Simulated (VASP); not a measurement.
Write the native input for VASP 6.6.1 that does the following.

| Item | Value |
| --- | --- |
| Task | single point |
| Functional | PBE |
| Potentials or basis | VASP PAW PBE potentials, release 64 (Sr_sv, Ti_sv, O) |
| Cutoff | 520 eV |
| k mesh | 8 × 8 × 8 |
| Occupations | gaussian, width 0.05 eV |
| Spin | no spin polarisation |
| Dipole correction | no |
| Further INCAR settings | ALGO = Normal; EDIFF = 1e-06; NBANDS = 51 |

The structure of SrTiO3 lies in POSCAR:

```
SrTiO3
1.0
   -2.7775777983      2.7775777983      3.9467274087
    2.7775777983     -2.7775777983      3.9467274087
    2.7775777983      2.7775777983     -3.9467274087
Sr Ti O
2 2 6
Direct
    0.7500000000      0.2500000000      0.5000000000
    0.2500000000      0.7500000000      0.5000000000
    0.0000000000      0.0000000000      0.0000000000
    0.5000000000      0.5000000000      0.0000000000
    0.2500000000      0.2500000000      0.0000000000
    0.7500000000      0.7500000000      0.0000000000
    0.7280787197      0.2280787197      0.9561574393
    0.2280787197      0.2719212803      0.5000000000
    0.2719212803      0.7719212803      0.0438425607
    0.7719212803      0.7280787197      0.5000000000
```

One way to write it, as run:

INCAR

```
SYSTEM = SrTiO3
PREC     = Accurate       ! precision mode
ENCUT    = 520            ! plane-wave cutoff, eV
EDIFF    = 1E-6           ! SCF threshold, eV
ISMEAR   = 0              ! smearing method
SIGMA    = 0.05           ! smearing width, eV
LREAL    = .FALSE.        ! projectors in reciprocal space
LASPH    = .TRUE.         ! aspherical terms in the spheres
NELM     = 60             ! most SCF steps
ALGO     = Normal         ! electronic algorithm
ISIF     = 2              ! what is computed and relaxed
LWAVE    = .FALSE.        ! write WAVECAR
LCHARG   = .FALSE.        ! write CHGCAR
GGA      = PE             ! functional
NBANDS   = 51             ! bands
```

KPOINTS

```
regular mesh
0
G
  8 8 8
  0 0 0
```

Potentials or basis: VASP PAW PBE potentials, release 64 (Sr_sv, Ti_sv, O).

Launch:

```sh
$ cat potpaw_PBE.64/Sr_sv/POTCAR potpaw_PBE.64/Ti_sv/POTCAR potpaw_PBE.64/O/POTCAR > POTCAR
$ mpirun -np 1 vasp_std > vasp.out
```

Results of the run:

The pressure is 0.6 GPa, the largest force is 0.004 eV/Å and the band gap on the k mesh is 1.90 eV.

Run time: 13 min on 1 thread of Intel(R) Xeon(R) Platinum 8488C (Sapphire Rapids), with other jobs on the host, peak memory 0.45 GiB.
